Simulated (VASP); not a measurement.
# Re (I4/mmm) in VASP: notebook

Runs on Re. Level: PBEsol. Tasks: single point.

All numbers are computed with VASP 6.6.1; they aren't measurements. Logs are shortened: lines on timing, memory, paths and dates and some standing lists are left out, and cuts for length are marked.

## Step 1: The cell of the first run

It takes space group I4/mmm (No. 139, tetragonal). The conventional cell has a = 2.835 Å, b = 2.835 Å, c = 3.891 Å, α = 90.00°, β = 90.00°, γ = 90.00°. Within 3.7 Å of Re (site symmetry 4/mmm) lie 12 Re at 2.79 to 2.83 Å.

## Step 2: Single point, PBEsol (strain +0.015 along x and y, -0.015 along z)

The input, INCAR:

```
SYSTEM = Re
  ALGO = Normal
  EDIFF = 1E-6
  ENCUT = 520
  GGA = PS
  ISIF = 2
  ISMEAR = 0
  LASPH = .True.
  LCHARG = .False.
  LREAL = .False.
  LWAVE = .False.
  NBANDS = 10
  NELM = 80
  PREC = Accurate
  SIGMA = 0.15
```

The input, KPOINTS:

```
k-points
0
Gamma
  20 20 20
  0 0 0
```

The input, POSCAR:

```
Re
1.0
    0.0000000000      2.0046250000      1.9453750000
    2.0046250000      0.0000000000      1.9453750000
    2.0046250000      2.0046250000      0.0000000000
Re
1
Direct
    0.0000000000      0.0000000000      0.0000000000
```

Potentials or basis: VASP PAW PBE potentials, release 64 (Re).

Started as:

```bash
cat potpaw_PBE.64/Re/POTCAR > POTCAR
mpirun -np 1 vasp_std > vasp.out
```

OUTCAR:

```text
SYSTEM = Re
   EDIFF = 1E-6
   ENCUT = 520
   GGA = PS
   ISIF = 2
   ISMEAR = 0
   LASPH = .True.
   LREAL = .False.
   NELM = 80
   PREC = Accurate

 ion  position               nearest neighbor table
   1  0.000  0.000  0.000-

  LATTYP: Found a body centered tetragonal cell.
 ALAT       =     2.8349678625
 C/A-ratio  =     1.3724141467

  Lattice vectors:

 A1 = (   0.0000000000,  -2.0046250000,  -1.9453750000)
 A2 = (   0.0000000000,   2.0046250000,  -1.9453750000)
 A3 = (   2.0046250000,   0.0000000000,   1.9453750000)

Analysis of symmetry for initial positions (statically):
=====================================================================
 Subroutine PRICEL returns:
 Original cell was already a primitive cell.

 Routine SETGRP: Setting up the symmetry group for a
 body centered tetragonal supercell.

 Subroutine GETGRP returns: Found 16 space group operations
 (whereof 16 operations were pure point group operations)
 out of a pool of 16 trial point group operations.

The static configuration has the point symmetry D_4h.

Analysis of symmetry for dynamics (positions and initial velocities):
=====================================================================
 Subroutine PRICEL returns:
 Original cell was already a primitive cell.

 Routine SETGRP: Setting up the symmetry group for a
 body centered tetragonal supercell.

 Subroutine GETGRP returns: Found 16 space group operations
 (whereof 16 operations were pure point group operations)
 out of a pool of 16 trial point group operations.

The dynamic configuration has the point symmetry D_4h.

 Subroutine INISYM returns: Found 16 space group operations
 (whereof 16 operations are pure point group operations),
 and found     1 'primitive' translations

----------------------------------------------------------------------------------------

                                     Primitive cell

  volume of cell :      15.6351

  direct lattice vectors                    reciprocal lattice vectors
     0.000000000  2.004625000  1.945375000    -0.249423209  0.249423209  0.257019855
     2.004625000  0.000000000  1.945375000     0.249423209 -0.249423209  0.257019855
     2.004625000  2.004625000  0.000000000     0.249423209  0.249423209 -0.257019855

  length of vectors
[... 82 lines left out ...]
   EDIFFG = 0.1E-04   stopping-criterion for IOM
   NSW    =      0    number of steps for IOM
   IBRION =     -1    ionic relax: 0-MD 1-quasi-New 2-CG
   NFREE  =      0    steps in history (QN), initial steepest desc. (CG)
   ISIF   =      2    stress and relaxation
   ISYM   =      2    0-nonsym 1-usesym 2-fastsym
   POTIM  = 0.5000    time-step for ionic-motion
   TEBEG  =    0.0;   TEEND  =   0.0 temperature during run
   PSTRESS=    0.0 pullay stress
   NELECT =       7.0000    total number of electrons
   NUPDOWN=      -1.0000    fix difference up-down
   EMIN   =  10.00;   EMAX   =-10.00  energy-range for DOS
   EFERMI =   0.00;   METHOD = LEGACY
   ISMEAR =     0;   SIGMA  =   0.15  broadening in eV -4-tet -1-fermi 0-gaus
   EFERMI_NEDOS =   21; number of points for ismear=-14 and -15
   IALGO  =     38    algorithm
   IMIX   =      4    mixing-type and parameters
     AMIX     =   0.40;   BMIX     =  1.00
     AMIX_MAG =   1.60;   BMIX_MAG =  1.00
  volume/ion in A,a.u.               =      15.64       105.51
  Fermi-wavevector in a.u.,A,eV,Ry     =   1.252394  2.366681 21.340612  1.568491
  Thomas-Fermi vector in A             =   2.386296
   LORBIT       =      0    0 simple, 1 ext, 2 COOP (PROOUT), +10 PAW based schemes
   GGA     = PS    functional components
   LHFCALC =     F    Hartree Fock is set to
   AEXX    =    0.0000 exact exchange contribution
   IVDW    =     0    specifies the selected vdW correction
   LEPSILON=     F    determine dielectric tensor
   LRPA    =     F    only Hartree local field effects (RPA)
 non-spin polarized calculation
 Gauss-broadening in eV      SIGMA  =   0.15
  energy-cutoff  :      520.00
  volume of cell :       15.64
 maximum number of plane-waves:       436
 NGX is ok and might be reduce to    24

 number of electron       7.0000000 magnetization

 Free energy of the ion-electron system (eV)
  ---------------------------------------------------
  ext. energy  EPLUGINS =         0.00000000
  ---------------------------------------------------
  free energy    TOTEN  =       -13.22063734 eV

  energy without entropy =      -13.21051077  energy(sigma->0) =      -13.21557406

 E-fermi :   7.2541     XC(G=0): -13.4902

 val. band max:        7.2540659474   @ k =  -0.1000   0.1500   0.1000
 cond. band min:       7.2551678763   @ k =  -0.2500   0.2500   0.2000
 fundamental gap:      0.0011019289
 Fermi energy:         7.2541014775

 k-point     1 :       0.0000    0.0000    0.0000
  band No.  band energies     occupation
      1      -2.4882      2.00000
      2       5.3593      2.00000
      3       5.3593      2.00000
      4       5.7580      2.00000
      5       8.1149      0.00000
      6       8.6479      0.00000
      7      21.1508      0.00000
      8      26.1047      0.00000
      9      26.1047      0.00000
     10      27.0818      0.00000
[... 287 lines left out ...]
 k-point    24 :      -0.3500    0.0500    0.0000
  band No.  band energies     occupation
      1       0.7540      2.00000
      2       5.3934      2.00000
      3       5.5330      2.00000
      4       5.7568      2.00000
      5       9.5189      0.00000
      6      10.2273      0.00000
      7      18.5256      0.00000
      8      22.1303      0.00000
      9      27.9290      0.00000
     10      29.1671      0.00000

 [... further k-points ...]

------------------------ aborting loop because EDIFF is reached ----------------------------------------

  FORCE on cell =-STRESS in cart. coord.  units (eV):
  Direction    XX          YY          ZZ          XY          YZ          ZX
  --------------------------------------------------------------------------------------
  -------------------------------------------------------------------------------------
  Total       -2.5087300     -2.5087300     -1.7887567      0.0000000     -0.0000000      0.0000000
  in kB     -257.0779876   -257.0779876   -183.2999123      0.0000000     -0.0000000      0.0000000
  external PRESSURE =    -232.4852959 kB  Pullay stress =       0.0000000 kB

 VOLUME and BASIS-vectors are now :
 -----------------------------------------------------------------------------
  energy-cutoff  :      520.00
  volume of cell :       15.64
      direct lattice vectors                 reciprocal lattice vectors
     0.000000000  2.004625000  1.945375000    -0.249423209  0.249423209  0.257019855
     2.004625000  0.000000000  1.945375000     0.249423209 -0.249423209  0.257019855
     2.004625000  2.004625000  0.000000000     0.249423209  0.249423209 -0.257019855

 POSITION                                       TOTAL-FORCE (eV/Angst)
 -----------------------------------------------------------------------------------
      0.00000      0.00000      0.00000         0.000000      0.000000      0.000000
 -----------------------------------------------------------------------------------
    total drift:                                0.000000     -0.000000      0.000000

  FREE ENERGIE OF THE ION-ELECTRON SYSTEM (eV)
  ---------------------------------------------------
  free  energy   TOTEN  =       -13.2206373440 eV

  energy  without entropy=      -13.2105107701  energy(sigma->0) =      -13.21557406
```

Wall time 2 min (1 thread of Oxide Virtual Turin-like, shared host); peak memory 0.2 GiB.

What came out:

| Quantity | Value |
| --- | --- |
| Free energy | -13.2206 eV |
| Pressure | -23.2 GPa |
| Band gap on the k mesh | zero (an odd number of electrons rules out a gap without spin polarisation) |

Caveat: the cell differs from its parent crystal (strain +0.015 along x and y, -0.015 along z); the stress differs along the axes, from -26 to -18 GPa; the PAW data sets were made with another functional, which shifts forces and pressure a little; spin-orbit coupling is left out, which moves the levels of the heavy elements.

## Step 3: Single point, PBEsol (strain +0.015 along x and y, +0.000 along z)

The input, INCAR:

```
SYSTEM = Re
PREC = Accurate
ENCUT = 520
EDIFF = 1E-6
ISMEAR = 0
SIGMA = 0.15
LREAL = .FALSE.
LASPH = .TRUE.
NELM = 100
ALGO = Normal
ISIF = 2
LWAVE = .FALSE.
LCHARG = .FALSE.
GGA = PS
NBANDS = 10
```

The input, KPOINTS:

```
regular mesh
0
G
  20 20 20
  0 0 0
```

The input, POSCAR:

```
Re
1.0
    0.0000000000      2.0046250000      1.9750000000
    2.0046250000      0.0000000000      1.9750000000
    2.0046250000      2.0046250000      0.0000000000
Re
1
Direct
    0.0000000000      0.0000000000      0.0000000000
```

Potentials or basis: VASP PAW PBE potentials, release 64 (Re).

Started as:

```bash
cat potpaw_PBE.64/Re/POTCAR > POTCAR
mpirun -np 1 vasp_std > vasp.out
```

Wall time 2.7 min (1 thread of Oxide Virtual Turin-like, shared host); peak memory 0.2 GiB.

Results (log left out):

```yaml
Free_energy: -13.1885 eV
Pressure: -27.5 GPa
Band_gap_on_the_k_mesh: zero (an odd number of electrons rules out a gap without spin polarisation)
```

Stress tensor (GPa, compression positive):
```
-28.73   0.00   0.00
  0.00 -28.73   0.00
  0.00   0.00 -25.12
```

Levels at points of the mesh, in eV from the Fermi level:
```csv
k point,band 1,band 2,band 3,band 4,band 5,band 6,band 7,band 8
"(0.00, 0.00, 0.00)",-9.63,-1.79,-1.79,-1.59,0.98,1.24,13.87,18.92
"(0.50, 0.00, 0.00)",-6.36,-2.01,-1.80,0.11,3.33,3.45,8.88,13.34
"(0.50, 0.50, 0.00)",-6.19,-5.40,2.70,3.32,4.06,4.06,11.50,11.50
"(0.50, 0.00, 0.50)",-6.21,-5.37,2.40,3.33,3.95,4.15,11.54,11.66
```

Caveat: the cell differs from its parent crystal (strain +0.015 along x and y, +0.000 along z); the cell stands under tension; the PAW data sets were made with another functional, which shifts forces and pressure a little; spin-orbit coupling is left out, which moves the levels of the heavy elements.

## Step 4: Single point, PBEsol (strain +0.030 along x and y, +0.000 along z)

The input, INCAR:

```
PREC = Accurate
ENCUT = 520
EDIFF = 1E-7
ISMEAR = 0
SIGMA = 0.15
LREAL = False
LASPH = True
NELM = 100
ALGO = Fast
ISIF = 2
LWAVE = False
LCHARG = False
GGA = PS
NBANDS = 10
```

The input, KPOINTS:

```
regular mesh
0
Gamma
  20 20 20
```

The input, POSCAR:

```
Re
1.0
    0.0000000000      2.0342500000      1.9750000000
    2.0342500000      0.0000000000      1.9750000000
    2.0342500000      2.0342500000      0.0000000000
Re
1
Direct
    0.0000000000      0.0000000000      0.0000000000
```

Started as:

```bash
cat potpaw_PBE.64/Re/POTCAR > POTCAR
mpirun -np 1 vasp_std > vasp.out
```

Wall time 3.8 min (1 thread of Oxide Virtual Turin-like, shared host); peak memory 0.2 GiB.

Results (log left out):

```yaml
Free_energy: -13.0917 eV
Pressure: -34.7 GPa
Band_gap_on_the_k_mesh: zero (an odd number of electrons rules out a gap without spin polarisation)
```

Stress tensor (GPa, compression positive):
```
-36.86   0.00   0.00
  0.00 -36.86   0.00
  0.00   0.00 -30.39
```

Levels at points of the mesh, in eV from the Fermi level:
| k point | band 2 | band 3 | band 4 | band 5 | band 6 | band 7 |
| --- | --- | --- | --- | --- | --- | --- |
| (0.00, 0.00, 0.00) | -1.77 | -1.77 | -1.40 | 0.80 | 1.29 | 13.85 |
| (0.50, 0.00, 0.00) | -2.03 | -1.62 | 0.09 | 3.11 | 3.35 | 8.50 |
| (0.50, 0.50, 0.00) | -5.19 | 2.79 | 3.16 | 3.88 | 3.88 | 11.12 |
| (0.50, 0.00, 0.50) | -5.14 | 2.21 | 3.17 | 3.66 | 4.03 | 10.95 |

Caveat: the cell differs from its parent crystal (strain +0.030 along x and y, +0.000 along z); the stress differs along the axes, from -37 to -30 GPa; the PAW data sets were made with another functional, which shifts forces and pressure a little; spin-orbit coupling is left out, which moves the levels of the heavy elements.

[end of part 1 of 2]
